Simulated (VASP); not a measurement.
# SnH2 (Fm-3m) in VASP: notebook

Runs on SnH2. Level: PBEsol. Tasks: single point.

Program: VASP 6.6.1. These are calculated values, not measurements. Logs are shortened: lines on timing, memory, paths and dates and some standing lists are left out, and cuts for length are marked.

### Step 1. The cell of the first run

The structure is cubic, space group Fm-3m (No. 225). The conventional cell has a = 5.309 Å, b = 5.309 Å, c = 5.309 Å, α = 90.00°, β = 90.00°, γ = 90.00°. Sn (site symmetry m-3m) has 8 H at 2.30 Å within 3.0 Å. H (site symmetry -43m) has 4 Sn at 2.30 Å and 6 H at 2.65 Å within 3.0 Å.

### Step 2. Single point, PBEsol

File INCAR:

```
SYSTEM = SnH2
PREC     = Accurate       ! precision mode
ENCUT    = 500            ! plane-wave cutoff, eV
EDIFF    = 1E-6           ! SCF threshold, eV
ISMEAR   = -1             ! smearing method
SIGMA    = 0.5            ! smearing width, eV
LREAL    = .FALSE.        ! projectors in reciprocal space
LASPH    = .TRUE.         ! aspherical terms in the spheres
NELM     = 120            ! most SCF steps
ALGO     = Normal         ! electronic algorithm
ISIF     = 2              ! what is computed and relaxed
LWAVE    = .FALSE.        ! write WAVECAR
LCHARG   = .FALSE.        ! write CHGCAR
GGA      = PS             ! functional
NBANDS   = 15             ! bands
GGA_COMPAT= .FALSE.
```

File KPOINTS:

```
regular mesh
0
G
  6 6 6
  0 0 0
```

File POSCAR:

```
SnH2
1.0
    0.0000000000      2.6545080103      2.6545080103
    2.6545080103      0.0000000000      2.6545080103
    2.6545080103      2.6545080103      0.0000000000
Sn H
1 2
Direct
    0.0000000000      0.0000000000      0.0000000000
    0.2500000000      0.2500000000      0.2500000000
    0.7500000000      0.7500000000      0.7500000000
```

Potentials or basis: VASP PAW PBE potentials, release 64 (Sn_d, H).

Command:

```console
cat potpaw_PBE.64/Sn_d/POTCAR potpaw_PBE.64/H/POTCAR > POTCAR
mpirun -np 1 vasp_std > vasp.out
```

OUTCAR:

```text
SYSTEM = SnH2
   PREC = Accurate
   ENCUT = 500
   EDIFF = 1E-6
   ISMEAR = -1
   LREAL = .FALSE.
   LASPH = .TRUE.
   NELM = 120
   ISIF = 2
   GGA = PS

 ion  position               nearest neighbor table
   1  0.000  0.000  0.000-   3 2.30   3 2.30   3 2.30   2 2.30   3 2.30   2 2.30   2 2.30   2 2.30

   2  0.250  0.250  0.250-   1 2.30   1 2.30   1 2.30   1 2.30
   3  0.750  0.750  0.750-   1 2.30   1 2.30   1 2.30   1 2.30

  LATTYP: Found a face centered cubic cell.
 ALAT       =     5.3090160206

  Lattice vectors:

 A1 = (   0.0000000000,   2.6545080103,   2.6545080103)
 A2 = (   2.6545080103,   0.0000000000,   2.6545080103)
 A3 = (   2.6545080103,   2.6545080103,   0.0000000000)

Analysis of symmetry for initial positions (statically):
=====================================================================
 Subroutine PRICEL returns:
 Original cell was already a primitive cell.

 Routine SETGRP: Setting up the symmetry group for a
 face centered cubic supercell.

 Subroutine GETGRP returns: Found 48 space group operations
 (whereof 48 operations were pure point group operations)
 out of a pool of 48 trial point group operations.

The static configuration has the point symmetry O_h .

Analysis of symmetry for dynamics (positions and initial velocities):
=====================================================================
 Subroutine PRICEL returns:
 Original cell was already a primitive cell.

 Routine SETGRP: Setting up the symmetry group for a
 face centered cubic supercell.

 Subroutine GETGRP returns: Found 48 space group operations
 (whereof 48 operations were pure point group operations)
 out of a pool of 48 trial point group operations.

The dynamic configuration has the point symmetry O_h .

 Subroutine INISYM returns: Found 48 space group operations
 (whereof 48 operations are pure point group operations),
 and found     1 'primitive' translations

----------------------------------------------------------------------------------------

                                     Primitive cell

  volume of cell :      37.4095

  direct lattice vectors                    reciprocal lattice vectors
     0.000000000  2.654508010  2.654508010    -0.188358821  0.188358821  0.188358821
     2.654508010  0.000000000  2.654508010     0.188358821 -0.188358821  0.188358821
     2.654508010  2.654508010  0.000000000     0.188358821  0.188358821 -0.188358821

  length of vectors
     3.754041230  3.754041230  3.754041230     0.326247049  0.326247049  0.326247049

  position of ions in fractional coordinates (direct lattice)
     0.000000000  0.000000000  0.000000000
     0.250000000  0.250000000  0.250000000
     0.750000000  0.750000000  0.750000000

  ion indices of the primitive-cell ions
   primitive index   ion index
                 1           1
                 2           2
                 3           3

----------------------------------------------------------------------------------------

 KPOINTS: regular mesh

Automatic generation of k-mesh.
 Grid dimensions read from file:
 generate k-points for:    6    6    6

 Generating k-lattice:

  Cartesian coordinates                     Fractional coordinates (reciprocal lattice)
    -0.031393137  0.031393137  0.031393137     0.166666667  0.000000000  0.000000000
     0.031393137 -0.031393137  0.031393137     0.000000000  0.166666667  0.000000000
     0.031393137  0.031393137 -0.031393137     0.000000000  0.000000000  0.166666667

  Length of vectors
     0.054374508  0.054374508  0.054374508

  Shift w.r.t. Gamma in fractional coordinates (k-lattice)
     0.000000000  0.000000000  0.000000000

 Subroutine IBZKPT returns following result:
 ===========================================

 Found     16 irreducible k-points:

 Following reciprocal coordinates:
            Coordinates               Weight
  0.000000  0.000000  0.000000      1.000000
  0.166667  0.000000  0.000000      8.000000
  0.333333  0.000000  0.000000      8.000000
  0.500000  0.000000  0.000000      4.000000
  0.166667  0.166667  0.000000      6.000000
  0.333333  0.166667  0.000000     24.000000
[... 8 lines left out ...]
 -0.333333  0.333333  0.166667     24.000000
 -0.333333  0.500000  0.166667     12.000000
   k-points           NKPTS =     16   k-points in BZ     NKDIM =     16   number of bands    NBANDS=     15
   number of dos      NEDOS =    301   number of ions     NIONS =      3
   total plane-waves  NPLWV =  21952
   dimension x,y,z NGX =    28 NGY =   28 NGZ =   28
   dimension x,y,z NGXF=    56 NGYF=   56 NGZF=   56
   ions per type =               1   2
   NGX,Y,Z   is equivalent  to a cutoff of  12.40, 12.40, 12.40 a.u.
   NGXF,Y,Z  is equivalent  to a cutoff of  24.80, 24.80, 24.80 a.u.
 SYSTEM =  SnH2
   PREC   = accura    normal or accurate (medium, high low for compatibility)
   ISTART =      0    job   : 0-new  1-cont  2-samecut
   ICHARG =      2    charge: 1-file 2-atom 10-const
   ISPIN  =      1    spin polarized calculation?
   LNONCOLLINEAR =      F non collinear calculations
   LSORBIT =      F    spin-orbit coupling
   LASPH  =      T    aspherical Exc in radial PAW
   ENCUT  =  500.0 eV  36.75 Ry    6.06 a.u.   6.84  6.84  6.84*2*pi/ulx,y,z
   NELM   =    120;   NELMIN=  2; NELMDL= -5     # of ELM steps
   EDIFF  = 0.1E-05   stopping-criterion for ELM
   LREAL  =      F    real-space projection
   EDIFFG = 0.1E-04   stopping-criterion for IOM
   NSW    =      0    number of steps for IOM
   IBRION =     -1    ionic relax: 0-MD 1-quasi-New 2-CG
   NFREE  =      0    steps in history (QN), initial steepest desc. (CG)
   ISIF   =      2    stress and relaxation
   ISYM   =      2    0-nonsym 1-usesym 2-fastsym
   POTIM  = 0.5000    time-step for ionic-motion
   TEBEG  =    0.0;   TEEND  =   0.0 temperature during run
   PSTRESS=    0.0 pullay stress
   NELECT =      16.0000    total number of electrons
   NUPDOWN=      -1.0000    fix difference up-down
   EMIN   =  10.00;   EMAX   =-10.00  energy-range for DOS
   EFERMI =   0.00;   METHOD = LEGACY
   ISMEAR =    -1;   SIGMA  =   0.50  broadening in eV -4-tet -1-fermi 0-gaus
   EFERMI_NEDOS =   21; number of points for ismear=-14 and -15
   IALGO  =     38    algorithm
   IMIX   =      4    mixing-type and parameters
     AMIX     =   0.40;   BMIX     =  1.00
     AMIX_MAG =   1.60;   BMIX_MAG =  1.00
  volume/ion in A,a.u.               =      12.47        84.15
  Fermi-wavevector in a.u.,A,eV,Ry     =   1.233448  2.330878 20.699816  1.521394
  Thomas-Fermi vector in A             =   2.368178
   LORBIT       =      0    0 simple, 1 ext, 2 COOP (PROOUT), +10 PAW based schemes
   GGA     = PS    functional components
   LHFCALC =     F    Hartree Fock is set to
   AEXX    =    0.0000 exact exchange contribution
   IVDW    =     0    specifies the selected vdW correction
   LEPSILON=     F    determine dielectric tensor
   LRPA    =     F    only Hartree local field effects (RPA)
 non-spin polarized calculation
  energy-cutoff  :      500.00
  volume of cell :       37.41
 maximum number of plane-waves:       960
   NGX = 13   NGY = 13   NGZ = 13

 number of electron      15.9999996 magnetization

 Free energy of the ion-electron system (eV)
  ---------------------------------------------------
  ext. energy  EPLUGINS =         0.00000000
  ---------------------------------------------------
  free energy    TOTEN  =        -9.71245399 eV

  energy without entropy =       -9.19058029  energy(sigma->0) =       -9.45151714

 E-fermi :   5.8223     XC(G=0):  -9.9454

 val. band max:        5.2543103331   @ k =  -0.1667   0.1667   0.0000
 cond. band min:       5.8366028822   @ k =  -0.3333   0.3333   0.1667
 fundamental gap:      0.5822925491
 Fermi energy:         5.8223303948

 k-point     1 :       0.0000    0.0000    0.0000
  band No.  band energies     occupation
      1     -15.7535      2.00000
      2     -15.7535      2.00000
      3     -15.7535      2.00000
      4     -15.7214      2.00000
      5     -15.7214      2.00000
      6      -5.7017      2.00000
      7       5.0818      1.62944
      8      10.4577      0.00019
      9      10.4577      0.00019
     10      10.4577      0.00019
     11      11.2362      0.00004
     12      13.8942      0.00000
     13      13.8942      0.00000
     14      13.8942      0.00000
     15      16.7221      0.00000

 k-point     2 :       0.1667    0.0000    0.0000
  band No.  band energies     occupation
      1     -15.7559      2.00000
      2     -15.7466      2.00000
      3     -15.7466      2.00000
      4     -15.7196      2.00000
      5     -15.7196      2.00000
      6      -5.2643      2.00000
      7       4.3590      1.89830
      8       7.5645      0.05952
      9       9.8778      0.00060
     10       9.8778      0.00060
     11      11.4914      0.00002
     12      14.6756      0.00000
     13      14.6756      0.00000
     14      15.8907      0.00000
     15      16.7627      0.00000

 k-point     3 :       0.3333    0.0000    0.0000
  band No.  band energies     occupation
      1     -15.7617      2.00000
      2     -15.7457      2.00000
      3     -15.7457      2.00000
      4     -15.7028      2.00000
      5     -15.7028      2.00000
      6      -3.9706      2.00000
      7       1.5618      1.99960
      8       6.6195      0.33752
      9       9.1511      0.00257
     10       9.1511      0.00257
     11      10.4111      0.00021
     12      14.0511      0.00000
     13      14.0511      0.00000
     14      17.4098      0.00000
     15      18.5256      0.00000
[... 199 lines left out ...]
 k-point    15 :      -0.3333    0.3333    0.1667
  band No.  band energies     occupation
      1     -15.7515      2.00000
      2     -15.7506      2.00000
      3     -15.7233      2.00000
      4     -15.7134      2.00000
      5     -15.6913      2.00000
      6      -1.2887      2.00000
      7       0.1225      1.99998
      8       2.2931      1.99828
      9       5.8366      0.98573
     10      10.5131      0.00017
     11      10.8660      0.00008
     12      15.0062      0.00000
     13      16.4137      0.00000
     14      18.8384      0.00000
     15      19.6324      0.00000

 k-point    16 :      -0.3333    0.5000    0.1667
  band No.  band energies     occupation
      1     -15.7765      2.00000
      2     -15.7450      2.00000
      3     -15.7155      2.00000
      4     -15.7038      2.00000
      5     -15.6840      2.00000
      6      -0.2217      1.99999
      7      -0.1388      1.99999
      8       1.5395      1.99962
      9       5.1920      1.55826
     10       9.0767      0.00298
     11      12.3539      0.00000
     12      13.3348      0.00000
     13      17.8268      0.00000
     14      20.8526      0.00000
     15      21.8433      0.00000

------------------------ aborting loop because EDIFF is reached ----------------------------------------

  FORCE on cell =-STRESS in cart. coord.  units (eV):
  Direction    XX          YY          ZZ          XY          YZ          ZX
  --------------------------------------------------------------------------------------
  -------------------------------------------------------------------------------------
  Total       -0.2602248     -0.2602248     -0.2602248      0.0000000      0.0000000      0.0000000
  in kB      -11.1449242    -11.1449242    -11.1449242      0.0000000      0.0000000      0.0000000
  external PRESSURE =     -11.1449242 kB  Pullay stress =       0.0000000 kB

 VOLUME and BASIS-vectors are now :
 -----------------------------------------------------------------------------
  energy-cutoff  :      500.00
  volume of cell :       37.41
      direct lattice vectors                 reciprocal lattice vectors
     0.000000000  2.654508010  2.654508010    -0.188358821  0.188358821  0.188358821
     2.654508010  0.000000000  2.654508010     0.188358821 -0.188358821  0.188358821
     2.654508010  2.654508010  0.000000000     0.188358821  0.188358821 -0.188358821

 POSITION                                       TOTAL-FORCE (eV/Angst)
 -----------------------------------------------------------------------------------
      0.00000      0.00000      0.00000        -0.000000     -0.000000     -0.000000
      1.32725      1.32725      1.32725        -0.000000      0.000000      0.000000
      3.98176      3.98176      3.98176         0.000000     -0.000000     -0.000000
 -----------------------------------------------------------------------------------
    total drift:                               -0.000000     -0.000000      0.000000

  FREE ENERGIE OF THE ION-ELECTRON SYSTEM (eV)
  ---------------------------------------------------
  free  energy   TOTEN  =        -9.7124539918 eV

  energy  without entropy=       -9.1905802853  energy(sigma->0) =       -9.45151714
```

Wall time 9.5 s (1 thread of Intel Xeon 8481C, shared host); peak memory 0.15 GiB.

What came out:

* Free energy: -9.7125 eV
* Pressure: -1.1 GPa
* Band gap on the k mesh: zero (bands 8 and 9 overlap by 5.27 eV)

Caveat: so wide a smearing shifts energies and pressures; the structure was generated, so it needn't be the stable form of SnH2; the PAW data sets were made with another functional, which shifts forces and pressure a little; spin-orbit coupling is left out, which moves the levels of the heavy elements.

### Step 3. Single point, PBEsol

File INCAR:

```
SYSTEM = SnH2
PREC = Accurate
ENCUT = 500
EDIFF = 1E-6
ISMEAR = -1
SIGMA = 0.02
LREAL = .FALSE.
LASPH = .TRUE.
NELM = 120
ALGO = Normal
ISIF = 2
LWAVE = .FALSE.
LCHARG = .TRUE.
GGA = PS
LELF = .TRUE.
LVHAR = .TRUE.
NBANDS = 15
GGA_COMPAT = .FALSE.
```

File KPOINTS:

```
Automatic mesh
0
G
  3 3 3
  0 0 0
```

POSCAR is that of step 2.

Potentials or basis: VASP PAW PBE potentials, release 64 (Sn_d, H).

Command:

```console
cat potpaw_PBE.64/Sn_d/POTCAR potpaw_PBE.64/H/POTCAR > POTCAR
mpirun -np 1 vasp_std > vasp.out
```

OUTCAR:

```text
SYSTEM = SnH2
   PREC = Accurate
   ENCUT = 500
   EDIFF = 1E-6
   ISMEAR = -1
   LREAL = .FALSE.
   LASPH = .TRUE.
   NELM = 120
   ISIF = 2
   GGA = PS

 ion  position               nearest neighbor table
   1  0.000  0.000  0.000-   3 2.30   3 2.30   3 2.30   2 2.30   3 2.30   2 2.30   2 2.30   2 2.30

   2  0.250  0.250  0.250-   1 2.30   1 2.30   1 2.30   1 2.30
   3  0.750  0.750  0.750-   1 2.30   1 2.30   1 2.30   1 2.30

  LATTYP: Found a face centered cubic cell.
 ALAT       =     5.3090160206

  Lattice vectors:

[... 238 lines left out ...]

  FORCE on cell =-STRESS in cart. coord.  units (eV):
  Direction    XX          YY          ZZ          XY          YZ          ZX
  --------------------------------------------------------------------------------------
  -------------------------------------------------------------------------------------
  Total        1.0454683      1.0454683      1.0454683      0.0000000      0.0000000      0.0000000
  in kB       44.7753848     44.7753848     44.7753848      0.0000000      0.0000000      0.0000000
  external PRESSURE =      44.7753848 kB  Pullay stress =       0.0000000 kB

 VOLUME and BASIS-vectors are now :
 -----------------------------------------------------------------------------
  energy-cutoff  :      500.00
  volume of cell :       37.41
      direct lattice vectors                 reciprocal lattice vectors
     0.000000000  2.654508010  2.654508010    -0.188358821  0.188358821  0.188358821
     2.654508010  0.000000000  2.654508010     0.188358821 -0.188358821  0.188358821
     2.654508010  2.654508010  0.000000000     0.188358821  0.188358821 -0.188358821

 POSITION                                       TOTAL-FORCE (eV/Angst)
 -----------------------------------------------------------------------------------
      0.00000      0.00000      0.00000        -0.000000      0.000000     -0.000000
      1.32725      1.32725      1.32725         0.000000      0.000000      0.000000
      3.98176      3.98176      3.98176        -0.000000     -0.000000     -0.000000
 -----------------------------------------------------------------------------------
    total drift:                               -0.000000     -0.000000      0.000000

  FREE ENERGIE OF THE ION-ELECTRON SYSTEM (eV)
  ---------------------------------------------------
  free  energy   TOTEN  =        -8.9509451444 eV

  energy  without entropy=       -8.9455462407  energy(sigma->0) =       -8.94824569
```

Wall time 10 s (1 thread of Intel Xeon 8481C, shared host); peak memory 0.15 GiB.

Results:

- Free energy: -8.9509 eV
- Pressure: 4.5 GPa
- Band gap on the k mesh: zero (bands 8 and 9 overlap by 3.50 eV)

Levels at points of the mesh, in eV from the Fermi level:
| k point | band 4 | band 5 | band 6 | band 7 | band 8 | band 9 | band 10 | band 11 | band 12 | band 13 |
| --- | --- | --- | --- | --- | --- | --- | --- | --- | --- | --- |
| (0.00, 0.00, 0.00) | -22.64 | -22.64 | -12.53 | -1.54 | 3.55 | 3.55 | 3.55 | 4.51 | 7.07 | 7.07 |

Caveat: the k points lie up to 0.68 Å⁻¹ apart, too coarse for converged energies and pressures of a metal; the structure was generated, so it needn't be the stable form of SnH2; the PAW data sets were made with another functional, which shifts forces and pressure a little; spin-orbit coupling is left out, which moves the levels of the heavy elements.

The gap in the log of VASP goes by the Fermi energy; the results here count the filled bands.